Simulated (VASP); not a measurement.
Here is a VASP 6.6.1 calculation.

INCAR

```
SYSTEM = SnTe
  PREC = Accurate
  ENCUT = 500
  EDIFF = 1E-6
  ISMEAR = -1
  SIGMA = 0.02
  LREAL = .False.
  LASPH = .True.
  NELM = 120
  ALGO = Normal
  ISIF = 2
  LWAVE = .False.
  LCHARG = .True.
  GGA = PE
  LELF = .True.
  LVHAR = .True.
  NBANDS = 17
  GGA_COMPAT = .False.
```

KPOINTS

```
Automatic mesh
0
Gamma
  8 8 8
  0 0 0
```

The input POSCAR:

```
SnTe
1.0
    0.0000000000      3.6111460000      3.6111460000
    3.6111460000      0.0000000000      3.6111460000
    3.6111460000      3.6111460000      0.0000000000
Te Sn
1 1
Direct
    0.2500000000      0.2500000000      0.2500000000
    0.0000000000      0.0000000000      0.0000000000
```

Potentials or basis: VASP PAW PBE potentials, release 64 (Te, Sn_d).

Run with:

```sh
$ cat potpaw_PBE.64/Te/POTCAR potpaw_PBE.64/Sn_d/POTCAR > POTCAR
$ mpirun -np 1 vasp_std > vasp.out
```

(1) What does it give for the pressure?

(2) Estimate the band gap on the k mesh.

Answers

(1) -0.1 GPa.

(2) 0.09 eV (least direct gap 0.80 eV).

Caveat: semilocal functionals underestimate gaps, and a narrow one can read as zero; spin-orbit coupling is left out, which moves the levels of the heavy elements.

Time and hardware: the PBE single point behind this (2 atoms in its input) needed 1.7 min (wall time) on one MPI rank of Intel Xeon 8259CL. The host was shared with other jobs.
